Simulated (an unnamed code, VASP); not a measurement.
**BaO: VASP beside the unnamed code**

The input INCAR:

```
ALGO = Normal ; EDIFF = 1E-6
ENCUT = 600 ; GGA_COMPAT = F
ISIF = 2 ; ISMEAR = -1
LASPH = T ; LCHARG = T
LELF = T ; LREAL = F
LVHAR = T ; LWAVE = F
NBANDS = 15 ; NELM = 120
PREC = Accurate ; SIGMA = 0.05
```

File KPOINTS:

```
k-points
0
Gamma
  8 8 8
```

POSCAR

```
BaO
1.0
    0.0000000000      2.7128332818      2.7128332818
    2.7128332818      0.0000000000      2.7128332818
    2.7128332818      2.7128332818      0.0000000000
Ba O
1 1
Direct
    0.0000000000      0.0000000000      0.0000000000
    0.5000000000      0.5000000000      0.5000000000
```

Contents of input.yaml:

```yaml
crystal:
  lattice:
    - [0.0, 2.7128332818, 2.7128332818]
    - [2.7128332818, 0.0, 2.7128332818]
    - [2.7128332818, 2.7128332818, 0.0]
  atoms:
    - { symbol: Ba, position: [0.0, 0.0, 0.0] }
    - { symbol: O, position: [0.5, 0.5, 0.5] }
hamiltonian:
  xc: lda
  pseudopotentials: { kind: paw }
kpoints:
  mp_grid: { grid: [8, 8, 8] }
scf:
  occupations: { method: fermi_dirac, width: 0.05 }
output:
  forces: true
  stress: true
  eigenvalues: true
```

Alike in both runs: task single point; functional LDA; k mesh 8 × 8 × 8; occupations fermi-dirac, width 0.05 eV; no spin polarisation.

```csv
,VASP,unnamed code
version,VASP 6.6.1,unnamed code
potentials or method,"VASP PAW LDA potentials, release 64 (Ba_sv, O)",unnamed-code PAW
plane-wave cutoff (eV),600,420
valence electrons in the cell,16,16
```

```tsv
	VASP	unnamed code	unnamed code less VASP
gap on the k mesh at the Fermi level (eV)	1.58	1.67	+0.088
least direct gap on the mesh (eV)	1.58	1.67	+0.088
pressure (GPa)	2.6	0.4	-2.24
```

LDA's correlation is that of Perdew and Zunger in VASP and of Perdew and Wang (1992) in the unnamed code.

Neither program's run includes spin-orbit coupling.

How long it took:

- unnamed code: 1.2 s of wall time on 2 threads of an AMD EPYC 7R43 (Zen 3), started by `dft run input.yaml --threads 2 --pin off --max-ram 5632MiB --backend cpu --events-out ev --progress --plain --runs-dir out`.

Each run was timed once on a shared host, so it is rough. A run may also have computed things that aren't shown. The unnamed code was a development build. These times show the scale of the cost.
